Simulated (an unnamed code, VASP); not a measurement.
In2GaN3 in VASP and in the unnamed code

File INCAR:

```
SYSTEM = In2GaN3
PREC = Accurate ; ENCUT = 520
EDIFF = 1E-6 ; ISMEAR = -1
SIGMA = 0.02 ; LREAL = .FALSE.
LASPH = .TRUE. ; NELM = 100
ALGO = Normal ; ISIF = 2
LWAVE = .FALSE. ; LCHARG = .FALSE.
GGA = PE ; NBANDS = 36
```

Contents of KPOINTS:

```
Automatic mesh
0
G
  8 8 8
  0 0 0
```

POSCAR

```
In2GaN3
1.0
   -1.7530871837      1.7530871837      7.5185494288
    1.7530871837     -1.7530871837      7.5185494288
    1.7530871837      1.7530871837     -7.5185494288
Ga N In
1 3 2
Direct
    0.0000000000      0.0000000000      0.0000000000
    0.4292491012      0.9292491012      0.5000000000
    0.7500000000      0.2500000000      0.5000000000
    0.0707508988      0.5707508988      0.5000000000
    0.3393115165      0.3393115165      0.0000000000
    0.6606884835      0.6606884835      0.0000000000
```

Input for the unnamed code:

```yaml
crystal:
  lattice:
    - [-1.7530871837, 1.7530871837, 7.5185494288]
    - [1.7530871837, -1.7530871837, 7.5185494288]
    - [1.7530871837, 1.7530871837, -7.5185494288]
  atoms:
    - { symbol: Ga, position: [0.0, 0.0, 0.0] }
    - { symbol: "N", position: [0.4292491012, 0.9292491012, 0.5] }
    - { symbol: In, position: [0.3393115165, 0.3393115165, 0.0] }
    - { symbol: "N", position: [0.75, 0.25, 0.5] }
    - { symbol: In, position: [0.6606884835, 0.6606884835, 0.0] }
    - { symbol: "N", position: [0.0707508988, 0.5707508988, 0.5] }
kpoints:
  mp_grid: { grid: [8, 8, 8] }
hamiltonian:
  xc: pbe
scf:
  occupations: { method: fermi_dirac, width: 0.02 }
  n_extra_bands: 5
output:
  forces: true
  stress: true
  eigenvalues: true
```

Alike in both runs: task single point; functional PBE; k mesh 8 × 8 × 8; occupations fermi-dirac, width 0.02 eV; no spin polarisation.

```csv
,VASP,unnamed code
version,VASP 6.6.1,unnamed code
potentials or method,"VASP PAW PBE potentials, release 64 (Ga_d, N, In_d)","plane waves, PAW"
plane-wave cutoff (eV),520,420
valence electrons in the cell,54,54
```

The unnamed code gave:

```
pressure (GPa)                     : -6.9
rms of the force components (eV/Å) : 0.025
```

What did VASP give for the same quantities?

Pressure (GPa): -6.7; rms of the force components (eV/Å): 0.025.

Cost of the runs:

- unnamed code: 6.3 s of wall time on 2 threads of an Arm Neoverse V2, started by `dft run input.yaml --threads 2 --pin off --max-ram 3686MiB --backend cpu --events-out ev --progress --plain --runs-dir out`.

Each run was timed once on a host shared with other jobs, which can slow it. A time includes anything else that the run computed. The unnamed code was a development build.
